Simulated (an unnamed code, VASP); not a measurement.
One calculation of HfHO2, two programs

File INCAR:

```
SYSTEM = HfHO2
PREC = Accurate
ENCUT = 520
EDIFF = 1E-6
ISMEAR = 0
SIGMA = 0.05
LREAL = .FALSE.
LASPH = .TRUE.
NELM = 200
ALGO = Normal
ISIF = 2
LWAVE = .FALSE.
LCHARG = .FALSE.
ISPIN = 2
MAGMOM = 0 0 0 1
LORBIT = 11
LMAXMIX = 4
LDIPOL = .TRUE.
IDIPOL = 3
DIPOL = 0.5 0.5 0.287
GGA = PE
IVDW = 12
NBANDS = 24
GGA_COMPAT = .FALSE.
NELMDL = -8
```

Contents of KPOINTS:

```
Automatic mesh
0
G
  9 9 1
  0 0 0
```

Contents of POSCAR:

```
HfHO2
1.0
    3.2429183338      0.0000000000      0.0000000000
   -1.6214591669      2.8084496594      0.0000000000
    0.0000000000      0.0000000000     18.9470812416
Hf O H
1 2 1
Direct
    0.0000000000      0.0000000000      0.2624964002
    0.3333333333      0.6666666667      0.3138784896
    0.6666666667      0.3333333333      0.2111143109
    0.8888888889      0.1111111111      0.3592680664
```

Input for the unnamed code:

```yaml
crystal:
  lattice:
    - [3.2429183338, 0.0, 0.0]
    - [-1.6214591669, 2.8084496594, 0.0]
    - [0.0, 0.0, 18.9470812416]
  atoms:
    - { symbol: Hf, position: [0.0, 0.0, 0.2624964002] }
    - { symbol: O, position: [0.3333333333, 0.6666666667, 0.3138784896] }
    - { symbol: O, position: [0.6666666667, 0.3333333333, 0.2111143109] }
    - { symbol: H, position: [0.8888888889, 0.1111111111, 0.3592680664], spin: 1.0 }
basis:
  ecutwfc: 420
kpoints:
  mp_grid: { grid: [9, 9, 1] }
hamiltonian:
  xc: pbe
  pseudopotentials: { kind: paw, paw: { folder: soft_1 } }
  dispersion: d3bj
scf:
  occupations: { method: gaussian, width: 0.05 }
output:
  forces: true
  eigenvalues: true
  populations: true
magnetization:
  spin_polarized: true
efield:
  axis: 3
  dipole_correction: true
  ramp_width: 0.04
```

Alike in both runs: task single point; functional PBE; dispersion D3(BJ); k mesh 9 × 9 × 1; occupations gaussian, width 0.05 eV; collinear spin.

|  | VASP | unnamed code |
| --- | --- | --- |
| version | VASP 6.6.1 | unnamed code |
| potentials or method | VASP PAW PBE potentials, release 64 (Hf_pv, O, H) | scalar-relativistic, plane waves, PAW |
| plane-wave cutoff (eV) | 520 | 420 |
| valence electrons in the cell | 23 | 39 |

|  | VASP | unnamed code | unnamed code less VASP |
| --- | --- | --- | --- |
| gap on the k mesh at the Fermi level (eV) | 0.98 | 0.95 | -0.024 |
| least direct gap on the mesh (eV) | 1.66 | 1.65 | -0.008 |
| rms of the force components (eV/Å) | 0.435 | 0.416 | -0.0187 |
| net moment per atom (μB) | 0.25 | 0.25 | 0.000 |
| size of the moment on the site where the two differ most (μB) | 0.28 | 0.44 | +0.156 |

Site moments also hang on the region over which each program counts them. Atom by atom the forces differ by 0.079 eV/Å (rms over components). VASP's potentials hold 23 valence electrons a cell and the unnamed code's 39, so a difference there can come from the potentials and not from the codes. The unnamed code's warnings: stability check not made.

Spin-orbit coupling is off throughout.

Time and hardware:

|  | unnamed code | VASP |
| --- | --- | --- |
| wall time | 35 s | not given |
| run on | 1 thread | 1 core |
| processor | Arm Neoverse V2 | virtual AMD Turin |
| launch command | `dft run input.yaml --threads 1 --pin off --max-ram 3072MiB --backend cpu --events-out ev --progress --plain --runs-dir out` | `mpirun -np 1 vasp_std > vasp.out` |

Each time is that of a single run on a host shared with other jobs, which can slow it. A time includes anything else that the run computed. The unnamed code was a development build.
